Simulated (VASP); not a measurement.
Set up this calculation in VASP 6.6.1, as the native input.

* Task: single point
* Functional: PBE
* Dispersion: D3(BJ)
* Potentials or basis: VASP PAW PBE potentials, release 64 (In_d, As)
* Cutoff: 400 eV
* k mesh: 6 × 6 × 1
* Occupations: gaussian, width 0.05 eV
* Spin: no spin polarisation
* Dipole correction: yes
* Further INCAR settings: ALGO = Normal; EDIFF = 1e-06; NBANDS = 26; NELMDL = -8

The structure of InAs lies in POSCAR:

```
InAs
1.0
    4.3353547912      0.0000000000      0.0000000000
   -2.1676773956      3.7545273836      0.0000000000
    0.0000000000      0.0000000000     18.8390652132
In As
2 2
Direct
    0.3333333333      0.6666666667      0.2744049425
    1.3333333333     -0.3333333333      0.5068757449
    0.6666666667      0.3333333333      0.2388653550
    1.0000000000      0.0000000000      0.4713361574
```

This cell differs from its parent crystal: layers slid over each other.

The input as run:

INCAR

```
SYSTEM = InAs
ALGO = Normal
DIPOL = 0.5 0.5 0.373
EDIFF = 1E-6
ENCUT = 400
GGA = PE
GGA_COMPAT = .False.
IDIPOL = 3
ISIF = 2
ISMEAR = 0
IVDW = 12
LASPH = .True.
LCHARG = .False.
LDIPOL = .True.
LREAL = .False.
LWAVE = .False.
NBANDS = 26
NELM = 120
NELMDL = -8
PREC = Accurate
SIGMA = 0.05
```

KPOINTS

```
k-points
0
Gamma
  6 6 1
  0 0 0
```

Potentials or basis: VASP PAW PBE potentials, release 64 (In_d, As).

Run with:

```console
$ cat potpaw_PBE.64/In_d/POTCAR potpaw_PBE.64/As/POTCAR > POTCAR
$ mpirun -np 1 vasp_std > vasp.out
```

It gave:

* Largest force: 0.156 eV/Å
* Band gap on the k mesh: 0.15 eV
* Dispersion energy per atom: -0.184 eV

Caveat: the cell differs from its parent crystal (layers slid over each other); semilocal functionals underestimate gaps, and a narrow one can read as zero; spin-orbit coupling is left out, which moves the levels of the heavy elements.

It took 79 s on 1 thread of Intel Xeon 8481C, on a shared host, peak memory 0.31 GiB.
